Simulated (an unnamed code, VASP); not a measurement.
Cu in VASP and in the unnamed code

```
Cu
1.0
    -1.47886    1.47886    1.30728
     1.47886   -1.47886    1.30728
     1.47886    1.47886   -1.30728
Cu
1
Direct
  0.00000 0.00000 0.00000
```

Change from the starting cell: strain +0.025 along x and y, -0.050 along z, atoms carried along.

Alike in both runs: task single point; functional r2SCAN; k mesh 24 × 24 × 24; occupations gaussian, width 0.15 eV; no spin polarisation.

```csv
,VASP,unnamed code
version,VASP 6.6.1,unnamed code
potentials or method,"VASP PAW PBE potentials, release 64 (Cu)","scalar-relativistic, plane waves, PAW"
plane-wave cutoff (eV),520,500
valence electrons in the cell,11,19
```

VASP gave:

- gap on the k mesh at the Fermi level (eV): none
- pressure (GPa): 1.6
- traceless stress, the component that is largest in VASP (GPa): 1.58

**Question.** Estimate the unnamed code's values.

**Answer.** gap on the k mesh at the Fermi level (eV): none; pressure (GPa): 1.0; traceless stress, the component that is largest in VASP (GPa): 1.53.

VASP's potentials were made for PBE, not for r2SCAN. A gap of «none» marks a metal or a gap that the smearing closes. With one functional, cell and mesh, what is left measures potentials, basis and numerics. VASP's potentials hold 11 valence electrons a cell and the unnamed code's 19, so a difference there can come from the potentials and not from the codes.

Cost of the runs:

|  | VASP | unnamed code |
| --- | --- | --- |
| wall time | not given | 16 s |
| run on | 1 core | 1 thread |
| processor | Intel Xeon 8259CL | Intel Xeon at 2.7 GHz |
| launch command | `mpirun -np 1 vasp_std > vasp.out` | `dft run input.yaml --threads 1 --pin off --max-ram 2560MiB --backend cpu --events-out ev --progress --plain --runs-dir out` |

Each time is that of a single run on a shared host, so it is rough. A time includes anything else that the run computed. The unnamed code was a development build.
